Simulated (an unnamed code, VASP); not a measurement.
One calculation of CrCuO2, two programs

POSCAR

```
CrCuO2
1.0
    1.4908251679      0.8607283120      5.6707465971
   -1.4908251679      0.8607283120      5.6707465971
    0.0000000000     -1.7214566240      5.6707465971
Cr Cu O
1 1 2
Direct
    0.5000000000      0.5000000000      0.5000000000
    0.0000000000      0.0000000000      0.0000000000
    0.1079630435      0.1079630435      0.1079630435
    0.8920369565      0.8920369565      0.8920369565
```

INCAR.step1

```
PREC = Accurate
ENCUT = 660
ISMEAR = 0
SIGMA = 0.05
LREAL = False
LASPH = True
NELM = 200
ISPIN = 2
MAGMOM = 4 -1 0 0
LMAXMIX = 4
NBANDS = 30
GGA = PE
ALGO = Normal
EDIFF = 1E-5
LWAVE = True
LCHARG = False
GGA_COMPAT = False
```

INCAR.step2

```
PREC = Accurate
ENCUT = 660
EDIFF = 1E-6
ISMEAR = 0
SIGMA = 0.05
LREAL = False
LASPH = True
NELM = 200
ALGO = Normal
ISIF = 2
LWAVE = False
LCHARG = True
ISPIN = 2
MAGMOM = 4 -1 0 0
LORBIT = 11
LMAXMIX = 4
METAGGA = R2SCAN
LMIXTAU = True
LELF = True
LVHAR = True
NBANDS = 30
ISTART = 1
GGA_COMPAT = False
```

The input KPOINTS:

```
regular mesh
0
Gamma
  10 10 10
```

Input for the unnamed code:

```yaml
crystal:
  lattice:
    - [1.4908251679, 0.860728312, 5.6707465971]
    - [-1.4908251679, 0.860728312, 5.6707465971]
    - [0.0, -1.721456624, 5.6707465971]
  atoms:
    - { symbol: Cr, position: [0.5, 0.5, 0.5], spin: 4.0 }
    - { symbol: Cu, position: [0.0, 0.0, 0.0], spin: -1.0 }
    - { symbol: O, position: [0.1079630435, 0.1079630435, 0.1079630435] }
    - { symbol: O, position: [0.8920369565, 0.8920369565, 0.8920369565] }
basis:
  ecutwfc: 500
  ecutrho_ratio: 4
kpoints:
  mp_grid: { grid: [10, 10, 10] }
hamiltonian:
  xc: r2scan
scf:
  occupations: { method: gaussian, width: 0.05 }
  lower_state_search: "off"
output:
  forces: true
  stress: true
  eigenvalues: true
  populations: true
magnetization:
  spin_polarized: true
```

Alike in both runs: task single point; functional r2SCAN; k mesh 10 × 10 × 10; occupations gaussian, width 0.05 eV; collinear spin.

|  | VASP | unnamed code |
| --- | --- | --- |
| version | VASP 6.6.1 | unnamed code |
| potentials or method | VASP PAW PBE potentials, release 64 (Cr_pv, Cu, O) | scalar-relativistic, plane waves, PAW |
| plane-wave cutoff (eV) | 660 | 500 |
| valence electrons in the cell | 35 | 45 |

|  | VASP | unnamed code | unnamed code less VASP |
| --- | --- | --- | --- |
| gap on the k mesh at the Fermi level (eV) | 1.37 | 1.72 | +0.349 |
| least direct gap on the mesh (eV) | 1.39 | 2.13 | +0.739 |
| pressure (GPa) | 0.7 | 0.0 | -0.77 |
| traceless stress, the component that is largest in VASP (GPa) | 0.76 | -0.09 | -0.851 |
| rms of the force components (eV/Å) | 0.012 | 0.003 | -0.0086 |
| net moment per atom (μB) | 0.75 | 0.75 | 0.000 |
| size of the moment on the site where the two differ most (μB) | 2.89 | 2.45 | -0.436 |

VASP's potentials were made for PBE, not for r2SCAN. Site moments also hang on the region over which each program counts them. Atom by atom the forces differ by 0.009 eV/Å (rms over components). VASP's potentials hold 35 valence electrons a cell and the unnamed code's 45, so a difference there can come from the potentials and not from the codes. The unnamed code's warnings: stability check not made.

Cost of the runs:

|  | unnamed code | VASP |
| --- | --- | --- |
| wall time | 15 s | not given |
| run on | 4 threads | 1 core |
| processor | Intel Xeon Platinum 8488C (Sapphire Rapids) | Intel Xeon Platinum 8259CL (Skylake/Cascade Lake) |
| launch command | `dft run input.yaml --threads 4 --pin off --max-ram 10240MiB --backend cpu --events-out ev --progress --plain --runs-dir out` | `mpirun -np 1 vasp_std > vasp.out` |

Each run was timed once on a shared host, so it is rough. A time includes anything else that the run computed. The unnamed code was a development build. These times show the scale of the cost.
